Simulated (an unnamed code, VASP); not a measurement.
MgSi7O15: VASP beside the unnamed code

```
Si Mg O
1.0
     0.00000    5.08139    7.09441
     5.08139    0.00000    7.09441
     5.08139    5.08139    0.00000
Si Mg O
7 1 15
Cartesian
  3.4814 3.4776 3.4601
  8.5966 8.7123 10.5790
  4.3721 0.9862 5.2035
  2.7503 6.0579 5.0860
  6.0699 3.8813 8.8759
  6.0755 9.3307 8.9268
  1.5532 1.6139 0.0782
  7.2547 6.6376 7.6790
  4.5628 4.1365 2.4627
  4.5420 3.4565 9.3374
  6.1091 6.2082 12.6440
  3.1446 4.5737 4.6590
  9.3138 9.6432 11.7047
  6.2681 3.1597 7.3822
  6.4491 8.3181 7.7841
  1.0163 0.7217 1.2686
  6.3639 5.4249 8.8070
  2.0652 3.0936 2.7701
  7.1538 9.3324 10.1880
  8.7447 6.3075 6.5750
  3.1017 6.4188 6.6512
  4.1214 2.1166 4.0720
  8.3036 7.1891 11.1536
```

Alike in both runs: functional PBE; k mesh 1 × 1 × 1; occupations fermi-dirac, width 0.01 eV; no spin polarisation.

The unnamed code relaxed the structure, and its values are those at the end. VASP's run is a single point on that final structure, the one shown.

```csv
,VASP,unnamed code
version,VASP 6.6.1,unnamed code
potentials or method,"VASP PAW PBE potentials, release 64 (Si, Mg, O)",plane-wave PAW DFT
plane-wave cutoff (eV),520,420
valence electrons in the cell,120,128
```

The unnamed code gave:

| Property | Result |
| --- | --- |
| rms of the force components (eV/Å) | 0.001 |

Task: Estimate VASP's values.

Result: rms of the force components (eV/Å): 0.035.

VASP's potentials hold 120 valence electrons a cell and the unnamed code's 128, so a difference there can come from the potentials and not from the codes.

Cost of the runs:

|  | VASP | unnamed code |
| --- | --- | --- |
| wall time | not given | 29 s |
| run on | 1 core | 8 threads |
| processor | Intel Xeon 8259CL | Intel Xeon at 2.5 GHz (Skylake/Cascade Lake) |
| launch command | `mpirun -np 1 vasp_gam > vasp.out` | `dft run input.yaml --threads 8 --pin off --max-ram 19783MiB --backend cpu --events-out ev --progress --plain --runs-dir out` |

Each time is that of a single run on a shared host, so it is rough. The unnamed code's time covers its whole relaxation, of 14 steps. The unnamed code was a development build. These times show the scale of the cost.
